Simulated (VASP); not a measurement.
# Te2Pt in VASP: further runs

Te2Pt is run at these levels: PBE+D3(BJ); tasks: single point.

All numbers are computed with VASP 6.6.1; they aren't measurements. Logs are shortened: lines on timing, memory, paths and dates and some standing lists are left out, and cuts for length are marked.

## 1. The cell of the first run

The cell holds a slab with vacuum, 3 atoms: a = 4.080 Å, b = 4.080 Å, c = 31.438 Å, α = 90.00°, β = 90.00°, γ = 120.00°.

## 2. Single point, PBE+D3(BJ)

Contents of INCAR:

```
PREC = Accurate
ENCUT = 400
EDIFF = 1E-6
ISMEAR = 0
SIGMA = 0.02
LREAL = False
LASPH = True
NELM = 120
ALGO = Normal
ISIF = 2
LWAVE = False
LCHARG = False
LDIPOL = True
IDIPOL = 3
DIPOL = 0.5 0.5 0.500
GGA = PE
IVDW = 12
NBANDS = 18
GGA_COMPAT = False
NELMDL = -8
```

Contents of KPOINTS:

```
Automatic mesh
0
Gamma
  9 9 1
```

Contents of POSCAR:

```
Te2Pt
1.0
    4.0800000000      0.0000000000      0.0000000000
   -2.0400000000      3.5333836474      0.0000000000
    0.0000000000      0.0000000000     31.4383923286
Te Pt
2 1
Direct
    0.6666666667      0.3333333333      0.4575359966
    0.3333333333      0.6666666667      0.5424640034
    0.0000000000      0.0000000000      0.5000000000
```

Potentials or basis: VASP PAW PBE potentials, release 64 (Te, Pt).

Started as:

```
> cat potpaw_PBE.64/Te/POTCAR potpaw_PBE.64/Pt/POTCAR > POTCAR
> mpirun -np 1 vasp_std > vasp.out
```

OUTCAR:

```text
PREC = Accurate
   ENCUT = 400
   EDIFF = 1E-6
   ISMEAR = 0
   LREAL = False
   LASPH = True
   NELM = 120
   ISIF = 2
   GGA = PE
   IVDW = 12
   NELMDL = -8
 IVDW          = 12

 ion  position               nearest neighbor table
   1  0.667  0.333  0.458-   3 2.71   3 2.71   3 2.71   2 3.56   2 3.56   2 3.56
   2  0.333  0.667  0.542-   3 2.71   3 2.71   3 2.71   1 3.56   1 3.56   1 3.56
   3  0.000  0.000  0.500-   1 2.71   2 2.71   2 2.71   1 2.71   1 2.71   2 2.71

  LATTYP: Found a hexagonal cell.
 ALAT       =     4.0800000000
 C/A-ratio  =     7.7054883158

  Lattice vectors:

 A1 = (   4.0800000000,   0.0000000000,   0.0000000000)
 A2 = (  -2.0400000000,   3.5333836474,   0.0000000000)
 A3 = (   0.0000000000,   0.0000000000,  31.4383923286)

Analysis of symmetry for initial positions (statically):
=====================================================================
 Subroutine PRICEL returns:
 Original cell was already a primitive cell.

 Routine SETGRP: Setting up the symmetry group for a
 hexagonal supercell.

 Subroutine GETGRP returns: Found 12 space group operations
 (whereof 12 operations were pure point group operations)
 out of a pool of 24 trial point group operations.

The static configuration has the point symmetry D_3d.

Analysis of symmetry for dynamics (positions and initial velocities):
=====================================================================
 Subroutine PRICEL returns:
 Original cell was already a primitive cell.

 Routine SETGRP: Setting up the symmetry group for a
 hexagonal supercell.

 Subroutine GETGRP returns: Found 12 space group operations
 (whereof 12 operations were pure point group operations)
 out of a pool of 24 trial point group operations.

The dynamic configuration has the point symmetry D_3d.

 Subroutine INISYM returns: Found 12 space group operations
 (whereof 12 operations are pure point group operations),
 and found     1 'primitive' translations

----------------------------------------------------------------------------------------

                                     Primitive cell

  volume of cell :     453.2223

  direct lattice vectors                    reciprocal lattice vectors
     4.080000000  0.000000000  0.000000000     0.245098039  0.141507419  0.000000000
    -2.040000000  3.533383647  0.000000000     0.000000000  0.283014838  0.000000000
     0.000000000  0.000000000 31.438392329     0.000000000  0.000000000  0.031808242

  length of vectors
     4.080000000  4.080000000 31.438392329     0.283014838  0.283014838  0.031808242

  position of ions in fractional coordinates (direct lattice)
     0.666666667  0.333333333  0.457535997
     0.333333333  0.666666667  0.542464003
     0.000000000  0.000000000  0.500000000

  ion indices of the primitive-cell ions
   primitive index   ion index
                 1           1
                 2           2
                 3           3

----------------------------------------------------------------------------------------

 KPOINTS: Automatic mesh

Automatic generation of k-mesh.
 Grid dimensions read from file:
 generate k-points for:    9    9    1

 Generating k-lattice:

  Cartesian coordinates                     Fractional coordinates (reciprocal lattice)
     0.027233115  0.015723047  0.000000000     0.111111111 -0.000000000  0.000000000
     0.000000000  0.031446093  0.000000000     0.000000000  0.111111111  0.000000000
     0.000000000  0.000000000  0.031808242     0.000000000  0.000000000  1.000000000

  Length of vectors
     0.031446093  0.031446093  0.031808242

  Shift w.r.t. Gamma in fractional coordinates (k-lattice)
     0.000000000  0.000000000  0.000000000

 Subroutine IBZKPT returns following result:
 ===========================================

 Found     12 irreducible k-points:

 Following reciprocal coordinates:
            Coordinates               Weight
  0.000000  0.000000  0.000000      1.000000
  0.111111 -0.000000  0.000000      6.000000
  0.222222 -0.000000  0.000000      6.000000
  0.333333  0.000000  0.000000      6.000000
  0.444444 -0.000000  0.000000      6.000000
  0.111111  0.111111  0.000000      6.000000
  0.222222  0.111111  0.000000     12.000000
  0.333333  0.111111  0.000000     12.000000
  0.444444  0.111111  0.000000      6.000000
  0.222222  0.222222  0.000000      6.000000
  0.333333  0.222222  0.000000     12.000000
  0.333333  0.333333  0.000000      2.000000
   k-points           NKPTS =     12   k-points in BZ     NKDIM =     12   number of bands    NBANDS=     18
   number of dos      NEDOS =    301   number of ions     NIONS =      3
   total plane-waves  NPLWV = 164640
   dimension x,y,z NGX =    28 NGY =   28 NGZ =  210
   dimension x,y,z NGXF=    56 NGYF=   56 NGZF=  420
   ions per type =               2   1
   NGX,Y,Z   is equivalent  to a cutoff of  11.41, 11.41, 11.10 a.u.
   NGXF,Y,Z  is equivalent  to a cutoff of  22.82, 22.82, 22.21 a.u.
 SYSTEM =  unknown system
   PREC   = accura    normal or accurate (medium, high low for compatibility)
   ISTART =      0    job   : 0-new  1-cont  2-samecut
   ICHARG =      2    charge: 1-file 2-atom 10-const
   ISPIN  =      1    spin polarized calculation?
   LNONCOLLINEAR =      F non collinear calculations
   LSORBIT =      F    spin-orbit coupling
   LASPH  =      T    aspherical Exc in radial PAW
   ENCUT  =  400.0 eV  29.40 Ry    5.42 a.u.   6.65  6.65 51.27*2*pi/ulx,y,z
   NELM   =    120;   NELMIN=  2; NELMDL= -8     # of ELM steps
   EDIFF  = 0.1E-05   stopping-criterion for ELM
   LREAL  =      F    real-space projection
   EDIFFG = 0.1E-04   stopping-criterion for IOM
   NSW    =      0    number of steps for IOM
   IBRION =     -1    ionic relax: 0-MD 1-quasi-New 2-CG
   NFREE  =      0    steps in history (QN), initial steepest desc. (CG)
   ISIF   =      2    stress and relaxation
   ISYM   =      2    0-nonsym 1-usesym 2-fastsym
   POTIM  = 0.5000    time-step for ionic-motion
   TEBEG  =    0.0;   TEEND  =   0.0 temperature during run
   PSTRESS=    0.0 pullay stress
   NELECT =      22.0000    total number of electrons
   NUPDOWN=      -1.0000    fix difference up-down
   EMIN   =  10.00;   EMAX   =-10.00  energy-range for DOS
   EFERMI =   0.00;   METHOD = LEGACY
   ISMEAR =     0;   SIGMA  =   0.02  broadening in eV -4-tet -1-fermi 0-gaus
   EFERMI_NEDOS =   21; number of points for ismear=-14 and -15
   IALGO  =     38    algorithm
   IMIX   =      4    mixing-type and parameters
     AMIX     =   0.40;   BMIX     =  1.00
     AMIX_MAG =   1.60;   BMIX_MAG =  1.00
  volume/ion in A,a.u.               =     151.07      1019.50
  Fermi-wavevector in a.u.,A,eV,Ry     =   0.597189  1.128524  4.852313  0.356635
  Thomas-Fermi vector in A             =   1.647820
   LORBIT       =      0    0 simple, 1 ext, 2 COOP (PROOUT), +10 PAW based schemes
   GGA     = PE    functional components
   LHFCALC =     F    Hartree Fock is set to
   AEXX    =    0.0000 exact exchange contribution
   IVDW    =    12    specifies the selected vdW correction
   LEPSILON=     F    determine dielectric tensor
   LRPA    =     F    only Hartree local field effects (RPA)
 non-spin polarized calculation
 Gauss-broadening in eV      SIGMA  =   0.02
  energy-cutoff  :      400.00
  volume of cell :      453.22
 maximum number of plane-waves:      8311
 NGX is ok and might be reduce to    28

 number of electron      22.0000004 magnetization

 dipolmoment           0.000000      0.000000     -0.000000 electrons x Angstroem

 Free energy of the ion-electron system (eV)
  ---------------------------------------------------
  ext. energy  EPLUGINS =         0.00000000
  ---------------------------------------------------
  free energy    TOTEN  =       -13.46449869 eV

  energy without entropy =      -13.46449869  energy(sigma->0) =      -13.46449869

 E-fermi :  -2.6320     XC(G=0):  -2.1929

 val. band max:       -2.7732618649   @ k =   0.1111   0.1111   0.0000
 cond. band min:      -1.9939991547   @ k =   0.2222  -0.0000   0.0000
 fundamental gap:      0.7792627103
 Fermi energy:        -2.6320215949

 k-point     1 :       0.0000    0.0000    0.0000
  band No.  band energies     occupation
      1     -15.5264      2.00000
      2     -13.3933      2.00000
      3      -7.8334      2.00000
      4      -7.8334      2.00000
      5      -7.5988      2.00000
      6      -5.9826      2.00000
[... 10 lines left out ...]
     17       2.1031      0.00000
     18       2.4306      0.00000

 k-point     2 :       0.1111   -0.0000    0.0000
  band No.  band energies     occupation
      1     -15.3996      2.00000
      2     -13.4041      2.00000
      3      -7.8433      2.00000
      4      -7.7651      2.00000
      5      -7.4987      2.00000
      6      -6.0970      2.00000
[... 10 lines left out ...]
     17       2.2820      0.00000
     18       2.4785      0.00000

 k-point     3 :       0.2222   -0.0000    0.0000
  band No.  band energies     occupation
      1     -15.0411      2.00000
      2     -13.4415      2.00000
      3      -7.8333      2.00000
      4      -7.5909      2.00000
      5      -7.2745      2.00000
      6      -6.5323      2.00000
[... 10 lines left out ...]
     17       2.7550      0.00000
     18       2.9615      0.00000

 k-point     4 :       0.3333    0.0000    0.0000
  band No.  band energies     occupation
      1     -14.5279      2.00000
      2     -13.5200      2.00000
      3      -8.0906      2.00000
      4      -7.4158      2.00000
      5      -7.2857      2.00000
      6      -6.5924      2.00000
[... 123 lines left out ...]
      4      -7.6205      2.00000
      5      -7.2611      2.00000
      6      -6.4888      2.00000
[... 10 lines left out ...]
     17       3.8990      0.00000
     18       3.9439      0.00000

 k-point    11 :       0.3333    0.2222    0.0000
  band No.  band energies     occupation
      1     -13.8701      2.00000
      2     -13.6416      2.00000
      3      -8.4096      2.00000
      4      -7.5504      2.00000
      5      -7.2407      2.00000
      6      -6.3953      2.00000
[... 10 lines left out ...]
     17       4.2984      0.00000
     18       4.4786      0.00000

 k-point    12 :       0.3333    0.3333    0.0000
  band No.  band energies     occupation
      1     -13.6946      2.00000
      2     -13.6946      2.00000
      3      -8.3268      2.00000
      4      -7.5927      2.00000
      5      -7.5927      2.00000
      6      -6.3333      2.00000
[... 10 lines left out ...]
     17       4.4008      0.00000
     18       4.5128      0.00000

------------------------ aborting loop because EDIFF is reached ----------------------------------------

 vacuum level on the upper side and lower side of the slab       (xc-potential included)        -0.014        -0.014

 Edisp (eV)   -0.99254

 E8    (eV) :    -0.4851

  FORCE on cell =-STRESS in cart. coord.  units (eV):
  Direction    XX          YY          ZZ          XY          YZ          ZX
  --------------------------------------------------------------------------------------
  -------------------------------------------------------------------------------------
  Total      -1.60705    -1.60705     0.46884    -0.00000     0.00000    -0.00000
  in kB      -5.68107    -5.68107     1.65739    -0.00000     0.00000    -0.00000
  external pressure =       -3.23 kB  Pullay stress =        0.00 kB

 VOLUME and BASIS-vectors are now :
 -----------------------------------------------------------------------------
  energy-cutoff  :      400.00
  volume of cell :      453.22
      direct lattice vectors                 reciprocal lattice vectors
     4.080000000  0.000000000  0.000000000     0.245098039  0.141507419  0.000000000
    -2.040000000  3.533383647  0.000000000     0.000000000  0.283014838  0.000000000
     0.000000000  0.000000000 31.438392329     0.000000000  0.000000000  0.031808242

 POSITION                                       TOTAL-FORCE (eV/Angst)
 -----------------------------------------------------------------------------------
      2.04000      1.17779     14.38420        -0.000000     -0.000000     -0.183379
     -0.00000      2.35559     17.05420         0.000000      0.000000      0.183379
      0.00000      0.00000     15.71920        -0.000000      0.000000     -0.000000
 -----------------------------------------------------------------------------------
    total drift:                               -0.000000     -0.000000      0.000000

  FREE ENERGIE OF THE ION-ELECTRON SYSTEM (eV)
  ---------------------------------------------------
  free  energy   TOTEN  =       -14.4570415751 eV

  energy  without entropy=      -14.4570415751  energy(sigma->0) =      -14.45704158

 vacuum level on the upper side and lower side of the slab         2.098         2.098
```

Run time: 1.9 min. Hardware: 1 thread of Intel Xeon 8481C, shared host; peak memory 0.44 GiB.

What came out:

* Free energy: -14.4570 eV
* Largest force: 0.183 eV/Å
* Band gap on the k mesh: 0.78 eV (least direct gap 0.84 eV)
* Dispersion energy per atom: -0.331 eV

Forces in eV/Å, atoms in the order of the input:
```
Te   0.000  0.000 -0.183
Te   0.000  0.000  0.183
Pt   0.000  0.000  0.000
```

Levels at points of the mesh, in eV from the valence-band top:
```csv
k point,band 9,band 10,band 11,band 12,band 13,band 14
"(0.00, 0.00, 0.00)",-0.47,-0.07,-0.07,2.32,2.32,3.86
```

Caveat: spin-orbit coupling is left out, which moves the levels of the heavy elements.

## 3. Single point, PBE+D3(BJ)

This run uses another cell than the first one.

INCAR is that of step 2.

KPOINTS is that of step 2.

Contents of POSCAR:

```
Te2Pt
1.0
    4.0270000000      0.0000000000      0.0000000000
   -2.0135000000      3.4874843010      0.0000000000
    0.0000000000      0.0000000000     31.4383923286
Te Pt
2 1
Direct
    0.6666666667      0.3333333333      0.4551980908
    0.3333333333      0.6666666667      0.5448019092
    0.0000000000      0.0000000000      0.5000000000
```

Potentials or basis: VASP PAW PBE potentials, release 64 (Te, Pt).

Started as:

```
> cat potpaw_PBE.64/Te/POTCAR potpaw_PBE.64/Pt/POTCAR > POTCAR
> mpirun -np 1 vasp_std > vasp.out
```

It took 2.4 min on 1 thread of Intel Xeon 8481C, shared host; peak memory 0.45 GiB.

The run converged. Its results:

* Free energy: -14.4899 eV
* Largest force: 0.309 eV/Å
* Band gap on the k mesh: 0.71 eV (least direct gap 1.07 eV)
* Dispersion energy per atom: -0.336 eV

Forces on the atoms (eV/Å):
```
Te   0.000  0.000  0.309
Te   0.000  0.000 -0.309
Pt   0.000  0.000  0.000
```

Levels at points of the mesh, in eV from the valence-band top:
| k point | band 8 | band 9 | band 10 | band 11 | band 12 | band 13 | band 14 | band 15 |
| --- | --- | --- | --- | --- | --- | --- | --- | --- |
| (0.00, 0.00, 0.00) | -1.91 | -0.68 | 0.00 | 0.00 | 2.28 | 2.28 | 3.76 | 4.09 |

Caveat: spin-orbit coupling is left out, which moves the levels of the heavy elements.

(Part 1 of 2 ends here.)
